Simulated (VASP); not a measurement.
# Pt in VASP: single point with PBE

Aim: the single point of Pt with PBE.

All numbers are computed with VASP 6.6.1; they aren't measurements. Logs are shortened: lines on timing, memory, paths and dates and some standing lists are left out, and cuts for length are marked.

### Step 1. The cell of the first run

The typed cell holds 1 atom: a = 2.614 Å, b = 2.634 Å, c = 2.635 Å, α = 90.00°, β = 90.00°, γ = 90.00°.

The cell was generated, and may not be a known phase.

### Step 2. Single point, PBE

File INCAR:

```
PREC     = Accurate       # precision mode
ENCUT    = 500            # plane-wave cutoff, eV
EDIFF    = 1E-6           # SCF threshold, eV
ISMEAR   = 0              # smearing method
SIGMA    = 0.1            # smearing width, eV
LREAL    = F              # projectors in reciprocal space
LASPH    = T              # aspherical terms in the spheres
NELM     = 120            # most SCF steps
ALGO     = Normal         # electronic algorithm
ISIF     = 2              # what is computed and relaxed
LWAVE    = F              # write WAVECAR
LCHARG   = F              # write CHGCAR
GGA      = PE             # functional
NBANDS   = 11             # bands
GGA_COMPAT= F
```

File KPOINTS:

```
Automatic mesh
0
Gamma
  8 6 6
```

File POSCAR:

```
Pt
1.0
    2.6144203155      0.0000000000      0.0000000000
    0.0000000000      2.6343936310      0.0000000000
    0.0000000000      0.0000000000      2.6350336742
Pt
1
Direct
    0.5000000000      0.5000000000      0.0000000000
```

Potentials or basis: VASP PAW PBE potentials, release 64 (Pt).

The run is started by

```sh
$ cat potpaw_PBE.64/Pt/POTCAR > POTCAR
$ mpirun -np 1 vasp_std > vasp.out
```

OUTCAR:

```text
PREC = Accurate
   ENCUT = 500
   EDIFF = 1E-6
   ISMEAR = 0
   LREAL = F
   LASPH = T
   NELM = 120
   ISIF = 2
   GGA = PE

 ion  position               nearest neighbor table
   1  0.500  0.500  0.000-

  LATTYP: Found a simple orthorhombic cell.
 ALAT       =     2.6144203155
 B/A-ratio  =     1.0076396727
 C/A-ratio  =     1.0078844854

  Lattice vectors:

 A1 = (   2.6144203155,   0.0000000000,   0.0000000000)
 A2 = (   0.0000000000,   2.6343936310,   0.0000000000)
 A3 = (   0.0000000000,   0.0000000000,   2.6350336742)

Analysis of symmetry for initial positions (statically):
=====================================================================
 Subroutine PRICEL returns:
 Original cell was already a primitive cell.

 Routine SETGRP: Setting up the symmetry group for a
 simple orthorhombic supercell.

 Subroutine GETGRP returns: Found  8 space group operations
 (whereof  8 operations were pure point group operations)
 out of a pool of  8 trial point group operations.

The static configuration has the point symmetry D_2h.

Analysis of symmetry for dynamics (positions and initial velocities):
=====================================================================
 Subroutine PRICEL returns:
 Original cell was already a primitive cell.

 Routine SETGRP: Setting up the symmetry group for a
 simple orthorhombic supercell.

 Subroutine GETGRP returns: Found  8 space group operations
 (whereof  8 operations were pure point group operations)
 out of a pool of  8 trial point group operations.

The dynamic configuration has the point symmetry D_2h.

 Subroutine INISYM returns: Found  8 space group operations
 (whereof  8 operations are pure point group operations),
 and found     1 'primitive' translations

----------------------------------------------------------------------------------------

                                     Primitive cell

  volume of cell :      18.1486

  direct lattice vectors                    reciprocal lattice vectors
     2.614420315  0.000000000  0.000000000     0.382493968  0.000000000  0.000000000
     0.000000000  2.634393631  0.000000000     0.000000000  0.379593994  0.000000000
     0.000000000  0.000000000  2.635033674     0.000000000  0.000000000  0.379501791

  length of vectors
     2.614420315  2.634393631  2.635033674     0.382493968  0.379593994  0.379501791

  position of ions in fractional coordinates (direct lattice)
     0.500000000  0.500000000  0.000000000

  ion indices of the primitive-cell ions
   primitive index   ion index
                 1           1

----------------------------------------------------------------------------------------

 KPOINTS: Automatic mesh

Automatic generation of k-mesh.
 Grid dimensions read from file:
 generate k-points for:    8    6    6

 Generating k-lattice:

  Cartesian coordinates                     Fractional coordinates (reciprocal lattice)
     0.047811746  0.000000000  0.000000000     0.125000000  0.000000000  0.000000000
     0.000000000  0.063265666  0.000000000     0.000000000  0.166666667  0.000000000
     0.000000000  0.000000000  0.063250299     0.000000000  0.000000000  0.166666667

  Length of vectors
     0.047811746  0.063265666  0.063250299

  Shift w.r.t. Gamma in fractional coordinates (k-lattice)
     0.000000000  0.000000000  0.000000000

 Subroutine IBZKPT returns following result:
 ===========================================

 Found     80 irreducible k-points:

 Following reciprocal coordinates:
            Coordinates               Weight
  0.000000  0.000000  0.000000      1.000000
  0.125000  0.000000  0.000000      2.000000
  0.250000  0.000000  0.000000      2.000000
  0.375000  0.000000  0.000000      2.000000
  0.500000  0.000000  0.000000      1.000000
  0.000000  0.166667  0.000000      2.000000
[... 16 lines left out ...]
  0.250000  0.000000  0.166667      4.000000
  0.375000  0.000000  0.166667      4.000000
 [... further k-points ...]
   k-points           NKPTS =     80   k-points in BZ     NKDIM =     80   number of bands    NBANDS=     11
   number of dos      NEDOS =    301   number of ions     NIONS =      1
   total plane-waves  NPLWV =   8000
   dimension x,y,z NGX =    20 NGY =   20 NGZ =   20
   dimension x,y,z NGXF=    40 NGYF=   40 NGZF=   40
   ions per type =               1
   NGX,Y,Z   is equivalent  to a cutoff of  12.72, 12.62, 12.62 a.u.
   NGXF,Y,Z  is equivalent  to a cutoff of  25.44, 25.24, 25.24 a.u.
 SYSTEM =  unknown system
   PREC   = accura    normal or accurate (medium, high low for compatibility)
   ISTART =      0    job   : 0-new  1-cont  2-samecut
   ICHARG =      2    charge: 1-file 2-atom 10-const
   ISPIN  =      1    spin polarized calculation?
   LNONCOLLINEAR =      F non collinear calculations
   LSORBIT =      F    spin-orbit coupling
   LASPH  =      T    aspherical Exc in radial PAW
   ENCUT  =  500.0 eV  36.75 Ry    6.06 a.u.   4.77  4.80  4.80*2*pi/ulx,y,z
   NELM   =    120;   NELMIN=  2; NELMDL= -5     # of ELM steps
   EDIFF  = 0.1E-05   stopping-criterion for ELM
   LREAL  =      F    real-space projection
   EDIFFG = 0.1E-04   stopping-criterion for IOM
   NSW    =      0    number of steps for IOM
   IBRION =     -1    ionic relax: 0-MD 1-quasi-New 2-CG
   NFREE  =      0    steps in history (QN), initial steepest desc. (CG)
   ISIF   =      2    stress and relaxation
   ISYM   =      2    0-nonsym 1-usesym 2-fastsym
   POTIM  = 0.5000    time-step for ionic-motion
   TEBEG  =    0.0;   TEEND  =   0.0 temperature during run
   PSTRESS=    0.0 pullay stress
   NELECT =      10.0000    total number of electrons
   NUPDOWN=      -1.0000    fix difference up-down
   EMIN   =  10.00;   EMAX   =-10.00  energy-range for DOS
   EFERMI =   0.00;   METHOD = LEGACY
   ISMEAR =     0;   SIGMA  =   0.10  broadening in eV -4-tet -1-fermi 0-gaus
   EFERMI_NEDOS =   21; number of points for ismear=-14 and -15
   IALGO  =     38    algorithm
   IMIX   =      4    mixing-type and parameters
     AMIX     =   0.40;   BMIX     =  1.00
     AMIX_MAG =   1.60;   BMIX_MAG =  1.00
  volume/ion in A,a.u.               =      18.15       122.47
  Fermi-wavevector in a.u.,A,eV,Ry     =   1.342128  2.536255 24.508294  1.801309
  Thomas-Fermi vector in A             =   2.470307
   LORBIT       =      0    0 simple, 1 ext, 2 COOP (PROOUT), +10 PAW based schemes
   GGA     = PE    functional components
   LHFCALC =     F    Hartree Fock is set to
   AEXX    =    0.0000 exact exchange contribution
   IVDW    =     0    specifies the selected vdW correction
   LEPSILON=     F    determine dielectric tensor
   LRPA    =     F    only Hartree local field effects (RPA)
 non-spin polarized calculation
 Gauss-broadening in eV      SIGMA  =   0.10
  energy-cutoff  :      500.00
  volume of cell :       18.15
 maximum number of plane-waves:       480
 NGX is ok and might be reduce to    20

 number of electron      10.0000002 magnetization

 Free energy of the ion-electron system (eV)
  ---------------------------------------------------
  ext. energy  EPLUGINS =         0.00000000
  ---------------------------------------------------
  free energy    TOTEN  =        -5.55594427 eV

  energy without entropy =       -5.54399635  energy(sigma->0) =       -5.54997031

 E-fermi :   7.9997     XC(G=0): -12.2524

 val. band max:        7.9985972148   @ k =   0.2500   0.5000   0.3333
 cond. band min:       8.0491873711   @ k =   0.3750   0.1667   0.0000
 fundamental gap:      0.0505901563
 Fermi energy:         7.9997378047

 k-point     1 :       0.0000    0.0000    0.0000
  band No.  band energies     occupation
      1      -0.2172      2.00000
      2       2.4612      2.00000
      3       2.6362      2.00000
      4       8.3816      0.00000
      5       8.3830      0.00000
      6       8.4083      0.00000
      7      23.1446      0.00000
      8      23.1547      0.00000
      9      23.4989      0.00000
     10      28.9268      0.00000
     11      31.5605      0.00000

 k-point     2 :       0.1250    0.0000    0.0000
  band No.  band energies     occupation
      1       0.2254      2.00000
      2       2.7183      2.00000
      3       2.8553      2.00000
      4       7.9966      1.03542
      5       7.9982      1.01716
      6       8.4395      0.00000
      7      20.9869      0.00000
      8      23.9163      0.00000
      9      23.9262      0.00000
     10      29.5807      0.00000
     11      29.9321      0.00000

 k-point     3 :       0.2500    0.0000    0.0000
  band No.  band energies     occupation
      1       1.2235      2.00000
      2       2.9235      2.00000
      3       4.1493      2.00000
      4       7.1736      2.00000
      5       7.1756      2.00000
      6       8.5159      0.00000
      7      17.3233      0.00000
      8      25.8014      0.00000
      9      25.8112      0.00000
     10      26.9667      0.00000
     11      29.8489      0.00000

 k-point     4 :       0.3750    0.0000    0.0000
  band No.  band energies     occupation
      1       2.1218      2.00000
      2       3.1392      2.00000
      3       6.2423      2.00000
      4       6.4599      2.00000
      5       6.4622      2.00000
      6       8.5934      0.00000
      7      14.1976      0.00000
      8      25.1696      0.00000
      9      27.9387      0.00000
     10      27.9486      0.00000
     11      28.4908      0.00000
[... 239 lines left out ...]
 k-point    22 :       0.1250    0.0000    0.1667
  band No.  band energies     occupation
      1       0.9289      2.00000
      2       2.9489      2.00000
      3       3.4499      2.00000
      4       7.3678      2.00000
      5       7.8280      1.98486
      6       8.0763      0.27878
      7      20.1411      0.00000
      8      22.1108      0.00000
      9      25.2137      0.00000
     10      28.7146      0.00000
     11      32.5288      0.00000

 k-point    23 :       0.2500    0.0000    0.1667
  band No.  band energies     occupation
      1       1.8900      2.00000
      2       3.4822      2.00000
      3       4.3443      2.00000
      4       6.6064      2.00000
      5       7.2436      2.00000
      6       7.9566      1.45812
      7      18.3038      0.00000
      8      21.6389      0.00000
      9      27.1710      0.00000
     10      27.5047      0.00000
     11      32.7735      0.00000

 k-point    24 :       0.3750    0.0000    0.1667
  band No.  band energies     occupation
      1       2.6824      2.00000
      2       3.8243      2.00000
      3       4.9071      2.00000
      4       6.5492      2.00000
      5       7.5621      2.00000
      6       8.0504      0.47391
      7      14.8573      0.00000
      8      23.3638      0.00000
      9      26.0648      0.00000
     10      29.1901      0.00000
     11      29.4734      0.00000

 [... further k-points ...]

------------------------ aborting loop because EDIFF is reached ----------------------------------------

  FORCE on cell =-STRESS in cart. coord.  units (eV):
  Direction    XX          YY          ZZ          XY          YZ          ZX
  --------------------------------------------------------------------------------------
  -------------------------------------------------------------------------------------
  Total       -0.0377986     -0.0608336     -0.0692131      0.0000000      0.0000000      0.0000000
  in kB       -3.3369025     -5.3704678     -6.1102213      0.0000000      0.0000000      0.0000000
  external PRESSURE =      -4.9391972 kB  Pullay stress =       0.0000000 kB

 VOLUME and BASIS-vectors are now :
 -----------------------------------------------------------------------------
  energy-cutoff  :      500.00
  volume of cell :       18.15
      direct lattice vectors                 reciprocal lattice vectors
     2.614420315  0.000000000  0.000000000     0.382493968  0.000000000  0.000000000
     0.000000000  2.634393631  0.000000000     0.000000000  0.379593994  0.000000000
     0.000000000  0.000000000  2.635033674     0.000000000  0.000000000  0.379501791

 POSITION                                       TOTAL-FORCE (eV/Angst)
 -----------------------------------------------------------------------------------
      1.30721      1.31720      0.00000         0.000000      0.000000      0.000000
 -----------------------------------------------------------------------------------
    total drift:                               -0.000000     -0.000000     -0.000000

  FREE ENERGIE OF THE ION-ELECTRON SYSTEM (eV)
  ---------------------------------------------------
  free  energy   TOTEN  =        -5.5559442669 eV

  energy  without entropy=       -5.5439963508  energy(sigma->0) =       -5.54997031
```

Wall time 10 s (1 thread of AMD EPYC (Zen 3), shared host); peak memory 0.1 GiB.

What came out:

| Property | Result |
| --- | --- |
| Free energy | -5.5559 eV |
| Pressure | -0.5 GPa |
| Band gap on the k mesh | zero (bands 5 and 6 overlap by 2.82 eV) |

Caveat: the k points lie up to 0.40 Å⁻¹ apart, too coarse for converged energies and pressures of a metal; spin-orbit coupling is left out, which moves the levels of the heavy elements.

The gap in the log of VASP goes by the Fermi energy; the results here count the filled bands.